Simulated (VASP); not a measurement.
A run of VASP 6.6.1 is set up as follows.

The input INCAR:

```
  PREC = Accurate
  ENCUT = 400
  EDIFF = 1E-6
  ISMEAR = 0
  SIGMA = 0.04
  LREAL = F
  LASPH = T
  NELM = 120
  ALGO = Normal
  ISIF = 2
  LWAVE = F
  LCHARG = F
  LDIPOL = T
  IDIPOL = 3
  DIPOL = 0.5 0.5 0.621
  GGA = PS
  IVDW = 13
  NBANDS = 20
  GGA_COMPAT = F
  NELMDL = -8
```

The input KPOINTS:

```
regular mesh
0
Gamma
  12 12 1
```

Contents of POSCAR:

```
MoSeS
1.0
    3.1552981984      0.0000000000      0.0000000000
   -1.5776490992      2.7325683963      0.0000000000
    0.0000000000      0.0000000000     24.5200000000
S Mo Se
1 1 1
Direct
    0.0000000000      0.0000000000      0.5555068830
    0.3333333333      0.6666666667      0.6181193771
    0.0000000000      0.0000000000      0.6879995671
```

Potentials or basis: VASP PAW PBE potentials, release 64 (S, Mo_sv, Se).

The run is started by

```console
$ cat potpaw_PBE.64/S/POTCAR potpaw_PBE.64/Mo_sv/POTCAR potpaw_PBE.64/Se/POTCAR > POTCAR
$ mpirun -np 1 vasp_std > vasp.out
```

Problem. What does it give for the largest force?

Solution. 0.061 eV/Å.

Problem. What does it give for the dispersion energy per atom?

Solution. -0.184 eV.

Problem. Estimate the band gap on the k mesh.

Solution. 1.69 eV (least direct gap 1.88 eV).

Forces on the atoms (eV/Å):
```
S    0.000  0.000 -0.061
Mo   0.000  0.000  0.017
Se   0.000  0.000  0.044
```

Caveat: the PAW data sets were made with another functional, which shifts forces and pressure a little.

The PBEsol+D4 single point behind this (3 atoms in its input) took 3.1 min of wall time on one MPI rank of Intel Xeon 8259CL. The host was shared, so the time is rough.
